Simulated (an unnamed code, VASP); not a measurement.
Two plane-wave programs on Ge

```
CELL_PARAMETERS angstrom
3.28530 0.00000 0.00000
-1.64265 2.84515 0.00000
0.00000 0.00000 5.33222
ATOMIC_POSITIONS crystal
Ge 0.33333 0.66667 0.25000
Ge 0.66667 0.33333 0.75000
```

Alike in both runs: task relaxation of cell and atoms; functional PBEsol; k mesh 6 × 6 × 4; occupations gaussian, width 0.1 eV; no spin polarisation.

|  | VASP | unnamed code |
| --- | --- | --- |
| version | VASP 6.6.1 | unnamed code |
| potentials or method | VASP PAW PBE potentials, release 64 (Ge_d), cutoff 600 eV | scalar-relativistic, plane waves, PAW |
| valence electrons in the cell | 28 | 28 |

|  | VASP | unnamed code | unnamed code less VASP |
| --- | --- | --- | --- |
| gap on the k mesh at the Fermi level, each at its own relaxed structure (eV) | none | none | - |
| relaxed volume (Å³/atom) | 18.10 | 18.12 | +0.023 |
| relaxed length of the cell vector where the two differ most in proportion (Å) | 2.948 | 2.950 | +0.0025 |

VASP's potentials were made for PBE, not for PBEsol. A gap of «none» marks a metal or a gap that the smearing closes.

The k mesh is coarse, so the values compare programs but aren't converged. Noted on VASP's run: the volume moved by over 15 %.
